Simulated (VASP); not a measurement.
# Al4C: single point with PBE

The system is Al4C, a slab with vacuum.

```
Al C
1.0
     2.85676    0.00000    0.00000
     0.00000    4.04007    0.00000
     0.00000    0.00000   19.74328
Al C
4 1
Direct
  0.50000 0.50000 0.20260
  0.00000 0.00000 0.27495
  0.50000 0.50000 0.34955
  0.00000 0.00000 0.41752
  0.00000 0.50000 0.42114
```

```
Program             : VASP 6.6.1
Task                : single point
Functional          : PBE
Potentials or basis : VASP PAW PBE potentials, release 64 (Al, C)
Cutoff              : 520 eV
k mesh              : 9 × 7 × 1
Occupations         : gaussian, width 0.1 eV
Spin                : no spin polarisation
```

```
Largest force          : 0.552 eV/Å
Band gap on the k mesh : zero (bands 8 and 9 overlap by 1.65 eV)
```

Forces in eV/Å, atoms in the order of the input:
```
Al   0.000  0.000  0.423
Al   0.000  0.000 -0.552
Al   0.000  0.000 -0.168
Al   0.000  0.000  0.283
C    0.000  0.000  0.014
```

Levels at points of the mesh, in eV from the Fermi level:
| k point | band 5 | band 6 | band 7 | band 8 | band 9 | band 10 | band 11 | band 12 |
| --- | --- | --- | --- | --- | --- | --- | --- | --- |
| (0.00, 0.00, 0.00) | -3.25 | -2.15 | -1.14 | 0.33 | 0.72 | 1.15 | 2.42 | 2.93 |

Wall time 4.5 min on 1 thread of Intel Xeon 8259CL, with other jobs on the host, peak memory 0.35 GiB.
